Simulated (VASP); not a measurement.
# GaAs in VASP: further runs

The runs below take GaAs through single point, relaxation of the atoms, with PBE.

Program: VASP 6.6.1. These are calculated values, not measurements. Logs are shortened: lines on timing, memory, paths and dates and some standing lists are left out, and cuts for length are marked.

## 1. The cell of the first run

The cell holds a slab with vacuum, 4 atoms: a = 4.062 Å, b = 5.745 Å, c = 18.031 Å, α = 90.00°, β = 90.00°, γ = 90.00°.

## 2. Single point, PBE

File INCAR:

```
PREC     = Accurate       # precision mode
ENCUT    = 520            # plane-wave cutoff, eV
EDIFF    = 1E-7           # SCF threshold, eV
ISMEAR   = -1             # smearing method
SIGMA    = 0.02           # smearing width, eV
LREAL    = F              # projectors in reciprocal space
LASPH    = T              # aspherical terms in the spheres
NELM     = 80             # most SCF steps
ALGO     = Normal         # electronic algorithm
ISIF     = 2              # what is computed and relaxed
LWAVE    = F              # write WAVECAR
LCHARG   = T              # write CHGCAR
LDIPOL   = T            
IDIPOL   = 3            
DIPOL    = 0.5 0.5 0.500
GGA      = PE             # functional
LELF     = T              # ELF
LVHAR    = T            
LVACPOTAV= T            
NBANDS   = 26             # bands
```

File KPOINTS:

```
regular mesh
0
Gamma
  8 5 1
```

File POSCAR:

```
GaAs
1.0
    4.0620561046      0.0000000000      0.0000000000
    0.0000000000      5.7446148342      0.0000000000
    0.0000000000      0.0000000000     18.0310000000
Ga As
2 2
Direct
    0.0000000000      0.8377990090      0.4839324586
    0.5000000000      0.3378020738      0.5160683912
    0.5000000000      0.6621985434      0.4299941212
    0.0000000000      0.1622003738      0.5700050290
```

Potentials or basis: VASP PAW PBE potentials, release 64 (Ga_d, As).

Run with:

```console
cat potpaw_PBE.64/Ga_d/POTCAR potpaw_PBE.64/As/POTCAR > POTCAR
mpirun -np 1 vasp_std > vasp.out
```

OUTCAR:

```text
PREC = Accurate
   ENCUT = 520
   EDIFF = 1E-7
   ISMEAR = -1
   LREAL = F
   LASPH = T
   NELM = 80
   ISIF = 2
   GGA = PE

 ion  position               nearest neighbor table
   1  0.000  0.838  0.484-   4 2.43   3 2.47   3 2.47
   2  0.500  0.338  0.516-   3 2.43   4 2.47   4 2.47
   3  0.500  0.662  0.430-   2 2.43   1 2.47   1 2.47
   4  0.000  0.162  0.570-   1 2.43   2 2.47   2 2.47

  LATTYP: Found a simple orthorhombic cell.
 ALAT       =     4.0620561046
 B/A-ratio  =     1.4142135624
 C/A-ratio  =     4.4388850217

  Lattice vectors:

 A1 = (   4.0620561046,   0.0000000000,   0.0000000000)
 A2 = (   0.0000000000,   5.7446148342,   0.0000000000)
 A3 = (   0.0000000000,   0.0000000000,  18.0310000000)

Analysis of symmetry for initial positions (statically):
=====================================================================
 Subroutine PRICEL returns:
 Original cell was already a primitive cell.

 Routine SETGRP: Setting up the symmetry group for a
 simple orthorhombic supercell.

 Subroutine GETGRP returns: Found  4 space group operations
 (whereof  2 operations were pure point group operations)
 out of a pool of  8 trial point group operations.

The static configuration has the point symmetry C_1h.
 The point group associated with its full space group is C_2v.

Analysis of symmetry for dynamics (positions and initial velocities):
=====================================================================
 Subroutine PRICEL returns:
 Original cell was already a primitive cell.

 Routine SETGRP: Setting up the symmetry group for a
 simple orthorhombic supercell.

 Subroutine GETGRP returns: Found  4 space group operations
 (whereof  2 operations were pure point group operations)
 out of a pool of  8 trial point group operations.

The dynamic configuration has the point symmetry C_1h.
 The point group associated with its full space group is C_2v.

 Subroutine INISYM returns: Found  4 space group operations
 (whereof  2 operations are pure point group operations),
 and found     1 'primitive' translations

----------------------------------------------------------------------------------------

                                     Primitive cell

  volume of cell :     420.7524

  direct lattice vectors                    reciprocal lattice vectors
     4.062056105  0.000000000  0.000000000     0.246180745  0.000000000  0.000000000
     0.000000000  5.744614834  0.000000000     0.000000000  0.174076075  0.000000000
     0.000000000  0.000000000 18.031000000     0.000000000  0.000000000  0.055460041

  length of vectors
     4.062056105  5.744614834 18.031000000     0.246180745  0.174076075  0.055460041

  position of ions in fractional coordinates (direct lattice)
     0.000000000  0.837799009  0.483932459
     0.500000000  0.337802074  0.516068391
     0.500000000  0.662198543  0.429994121
     0.000000000  0.162200374  0.570005029

  ion indices of the primitive-cell ions
   primitive index   ion index
                 1           1
                 2           2
                 3           3
                 4           4

----------------------------------------------------------------------------------------

 KPOINTS: regular mesh

Automatic generation of k-mesh.
 Grid dimensions read from file:
 generate k-points for:    8    5    1

 Generating k-lattice:

  Cartesian coordinates                     Fractional coordinates (reciprocal lattice)
     0.030772593  0.000000000  0.000000000     0.125000000  0.000000000  0.000000000
     0.000000000  0.034815215  0.000000000     0.000000000  0.200000000  0.000000000
     0.000000000  0.000000000  0.055460041     0.000000000  0.000000000  1.000000000

  Length of vectors
     0.030772593  0.034815215  0.055460041

  Shift w.r.t. Gamma in fractional coordinates (k-lattice)
     0.000000000  0.000000000  0.000000000

 Subroutine IBZKPT returns following result:
 ===========================================

 Found     15 irreducible k-points:

 Following reciprocal coordinates:
            Coordinates               Weight
  0.000000  0.000000  0.000000      1.000000
  0.125000  0.000000  0.000000      2.000000
  0.250000  0.000000  0.000000      2.000000
  0.375000  0.000000  0.000000      2.000000
  0.500000  0.000000  0.000000      1.000000
  0.000000  0.200000  0.000000      2.000000
  0.125000  0.200000  0.000000      4.000000
  0.250000  0.200000  0.000000      4.000000
  0.375000  0.200000  0.000000      4.000000
  0.500000  0.200000  0.000000      2.000000
  0.000000  0.400000  0.000000      2.000000
  0.125000  0.400000  0.000000      4.000000
  0.250000  0.400000  0.000000      4.000000
  0.375000  0.400000  0.000000      4.000000
  0.500000  0.400000  0.000000      2.000000
   k-points           NKPTS =     15   k-points in BZ     NKDIM =     15   number of bands    NBANDS=     26
   number of dos      NEDOS =    301   number of ions     NIONS =      4
   total plane-waves  NPLWV = 201600
   dimension x,y,z NGX =    30 NGY =   48 NGZ =  140
   dimension x,y,z NGXF=    60 NGYF=   96 NGZF=  280
   ions per type =               2   2
   NGX,Y,Z   is equivalent  to a cutoff of  12.28, 13.89, 12.91 a.u.
   NGXF,Y,Z  is equivalent  to a cutoff of  24.56, 27.78, 25.82 a.u.
 SYSTEM =  unknown system
   PREC   = accura    normal or accurate (medium, high low for compatibility)
   ISTART =      0    job   : 0-new  1-cont  2-samecut
   ICHARG =      2    charge: 1-file 2-atom 10-const
   ISPIN  =      1    spin polarized calculation?
   LNONCOLLINEAR =      F non collinear calculations
   LSORBIT =      F    spin-orbit coupling
   LASPH  =      T    aspherical Exc in radial PAW
   ENCUT  =  520.0 eV  38.22 Ry    6.18 a.u.   7.55 10.68 33.53*2*pi/ulx,y,z
   NELM   =     80;   NELMIN=  2; NELMDL= -5     # of ELM steps
   EDIFF  = 0.1E-06   stopping-criterion for ELM
   LREAL  =      F    real-space projection
   EDIFFG = 0.1E-05   stopping-criterion for IOM
   NSW    =      0    number of steps for IOM
   IBRION =     -1    ionic relax: 0-MD 1-quasi-New 2-CG
   NFREE  =      0    steps in history (QN), initial steepest desc. (CG)
   ISIF   =      2    stress and relaxation
   ISYM   =      2    0-nonsym 1-usesym 2-fastsym
   POTIM  = 0.5000    time-step for ionic-motion
   TEBEG  =    0.0;   TEEND  =   0.0 temperature during run
   PSTRESS=    0.0 pullay stress
   NELECT =      36.0000    total number of electrons
   NUPDOWN=      -1.0000    fix difference up-down
   EMIN   =  10.00;   EMAX   =-10.00  energy-range for DOS
   EFERMI =   0.00;   METHOD = LEGACY
   ISMEAR =    -1;   SIGMA  =   0.02  broadening in eV -4-tet -1-fermi 0-gaus
   EFERMI_NEDOS =   21; number of points for ismear=-14 and -15
   IALGO  =     38    algorithm
   IMIX   =      4    mixing-type and parameters
     AMIX     =   0.40;   BMIX     =  1.00
     AMIX_MAG =   1.60;   BMIX_MAG =  1.00
  volume/ion in A,a.u.               =     105.19       709.84
  Fermi-wavevector in a.u.,A,eV,Ry     =   0.721384  1.363219  7.080411  0.520396
  Thomas-Fermi vector in A             =   1.811079
   LORBIT       =      0    0 simple, 1 ext, 2 COOP (PROOUT), +10 PAW based schemes
   GGA     = PE    functional components
   LHFCALC =     F    Hartree Fock is set to
   AEXX    =    0.0000 exact exchange contribution
   IVDW    =     0    specifies the selected vdW correction
   LEPSILON=     F    determine dielectric tensor
   LRPA    =     F    only Hartree local field effects (RPA)
 non-spin polarized calculation
  energy-cutoff  :      520.00
  volume of cell :      420.75
 maximum number of plane-waves:     11371
   NGX = 15   NGY = 21   NGZ = 67

 dipolmoment           0.000000      0.000000     -0.000000 electrons x Angstroem

 number of electron      36.0000004 magnetization

 dipolmoment           0.000000      0.000000      0.000178 electrons x Angstroem

 Free energy of the ion-electron system (eV)
  ---------------------------------------------------
  ext. energy  EPLUGINS =         0.00000000
  ---------------------------------------------------
  free energy    TOTEN  =       -15.27476293 eV

  energy without entropy =      -15.27476293  energy(sigma->0) =      -15.27476293

 E-fermi :  -2.8325     XC(G=0):  -2.8859

 val. band max:       -3.3064423927   @ k =   0.0000   0.0000   0.0000
 cond. band min:      -1.8043392098   @ k =   0.0000   0.4000   0.0000
 fundamental gap:      1.5021031828
 Fermi energy:        -2.8325293230

 k-point     1 :       0.0000    0.0000    0.0000
  band No.  band energies     occupation
      1     -17.9145      2.00000
      2     -17.8468      2.00000
      3     -17.7905      2.00000
      4     -17.7814      2.00000
      5     -17.7704      2.00000
      6     -17.7579      2.00000
[... 18 lines left out ...]
     25       2.1798      0.00000
     26       2.2739      0.00000

 k-point     2 :       0.1250    0.0000    0.0000
  band No.  band energies     occupation
      1     -17.9105      2.00000
      2     -17.8432      2.00000
      3     -17.7899      2.00000
      4     -17.7804      2.00000
      5     -17.7721      2.00000
      6     -17.7615      2.00000
[... 18 lines left out ...]
     25       2.0869      0.00000
     26       2.3421      0.00000

 k-point     3 :       0.2500    0.0000    0.0000
  band No.  band energies     occupation
      1     -17.8993      2.00000
      2     -17.8384      2.00000
      3     -17.7883      2.00000
      4     -17.7774      2.00000
      5     -17.7757      2.00000
      6     -17.7690      2.00000
[... 311 lines left out ...]
 k-point    14 :       0.3750    0.4000    0.0000
  band No.  band energies     occupation
      1     -17.8751      2.00000
      2     -17.8642      2.00000
      3     -17.7948      2.00000
      4     -17.7924      2.00000
      5     -17.7680      2.00000
      6     -17.7680      2.00000
[... 18 lines left out ...]
     25       3.3084      0.00000
     26       3.3428      0.00000

 k-point    15 :       0.5000    0.4000    0.0000
  band No.  band energies     occupation
      1     -17.8680      2.00000
      2     -17.8679      2.00000
      3     -17.7953      2.00000
      4     -17.7953      2.00000
      5     -17.7699      2.00000
      6     -17.7699      2.00000
[... 18 lines left out ...]
     25       3.6917      0.00000
     26       3.6920      0.00000

------------------------ aborting loop because EDIFF is reached ----------------------------------------

  FORCE on cell =-STRESS in cart. coord.  units (eV):
  Direction    XX          YY          ZZ          XY          YZ          ZX
  --------------------------------------------------------------------------------------
  -------------------------------------------------------------------------------------
  Total       -2.0354906      0.1361845      0.0722176      0.0000000      0.0000000      0.0000000
  in kB       -7.7509160      0.5185751      0.2749965      0.0000000      0.0000000      0.0000000
  external PRESSURE =      -2.3191148 kB  Pullay stress =       0.0000000 kB

 VOLUME and BASIS-vectors are now :
 -----------------------------------------------------------------------------
  energy-cutoff  :      520.00
  volume of cell :      420.75
      direct lattice vectors                 reciprocal lattice vectors
     4.062056105  0.000000000  0.000000000     0.246180745  0.000000000  0.000000000
     0.000000000  5.744614834  0.000000000     0.000000000  0.174076075  0.000000000
     0.000000000  0.000000000 18.031000000     0.000000000  0.000000000  0.055460041

 POSITION                                       TOTAL-FORCE (eV/Angst)
 -----------------------------------------------------------------------------------
      0.00000      4.81283      8.72579         0.000000     -0.000685      0.002351
      2.03103      1.94054      9.30523         0.000000     -0.000685     -0.002351
      2.03103      3.80408      7.75322         0.000000      0.000685     -0.028923
      0.00000      0.93178     10.27776         0.000000      0.000685      0.028923
 -----------------------------------------------------------------------------------
    total drift:                                0.000000      0.004654      0.015029

  FREE ENERGIE OF THE ION-ELECTRON SYSTEM (eV)
  ---------------------------------------------------
  free  energy   TOTEN  =       -15.2747629275 eV

  energy  without entropy=      -15.2747629275  energy(sigma->0) =      -15.27476293

 vacuum level on the upper side and lower side of the slab         1.918         1.917
```

It took 2.9 min on 1 thread of Intel Xeon 6975P-C (Granite Rapids), shared host; peak memory 0.52 GiB.

Results:

* Free energy: -15.2748 eV
* Largest force: 0.029 eV/Å
* Band gap on the k mesh: 1.50 eV (least direct gap 1.73 eV)

Forces on the atoms (eV/Å):
```
Ga   0.000 -0.001  0.002
Ga   0.000 -0.001 -0.002
As   0.000  0.001 -0.029
As   0.000  0.001  0.029
```

Levels at points of the mesh, in eV from the valence-band top:
| k point | band 15 | band 16 | band 17 | band 18 | band 19 | band 20 | band 21 | band 22 |
| --- | --- | --- | --- | --- | --- | --- | --- | --- |
| (0.00, 0.00, 0.00) | -1.68 | -1.52 | -1.06 | 0.00 | 1.73 | 1.99 | 2.50 | 4.34 |
| (0.50, 0.00, 0.00) | -2.13 | -2.13 | -0.79 | -0.79 | 1.74 | 1.74 | 3.08 | 3.08 |

## 3. Relaxation of the atoms, PBE

File INCAR:

```
PREC = Accurate
ENCUT = 520
EDIFF = 1E-7
ISMEAR = -1
SIGMA = 0.02
LREAL = F
LASPH = T
NELM = 100
ALGO = Normal
ISIF = 2
LWAVE = F
LCHARG = F
LDIPOL = T
IDIPOL = 3
DIPOL = 0.5 0.5 0.500
GGA = PE
IBRION = 2
NSW = 32
EDIFFG = -0.01
```

KPOINTS is that of step 2.

POSCAR is that of step 2.

Potentials or basis: VASP PAW PBE potentials, release 64 (Ga_d, As).

Run with:

```console
cat potpaw_PBE.64/Ga_d/POTCAR potpaw_PBE.64/As/POTCAR > POTCAR
mpirun -np 1 vasp_std > vasp.out
```

Wall time 11 min (1 thread of Oxide Virtual Turin-like, shared host); peak memory 0.5 GiB.

The run converged. Its results:

```
Free energy               : -15.2749 eV
Energy gained by relaxing : 0.0 meV/atom
Ionic steps               : 3
Band gap on the k mesh    : 1.49 eV (least direct gap 1.73 eV)
```

Forces in eV/Å, atoms in the order of the input:
```
Ga   0.000  0.002  0.000
Ga   0.000  0.002  0.000
As   0.000 -0.002  0.000
As   0.000 -0.002  0.000
```

Step by step:
```tsv
step	energy change (eV)	largest force (eV/Å)	pressure (GPa)
1	0.0000	0.0289	-0.23
2	-0.0001	0.0211	-0.24
3	-0.0001	0.0023	-0.26
```

Final structure:
```
CELL_PARAMETERS angstrom
4.06206 0.00000 0.00000
0.00000 5.74461 0.00000
0.00000 0.00000 18.03100
ATOMIC_POSITIONS crystal
Ga 0.00000 0.83778 0.48396
Ga 0.50000 0.33778 0.51605
As 0.50000 0.66222 0.42971
As 0.00000 0.16222 0.57029
```

Levels at points of the mesh, in eV from the valence-band top:
```
           k point  band 16  band 17  band 18  band 19  band 20  band 21
(0.00, 0.00, 0.00)    -1.51    -1.06     0.00     1.73     1.98     2.47
(0.50, 0.00, 0.00)    -2.13    -0.80    -0.80     1.73     1.73     3.07
```
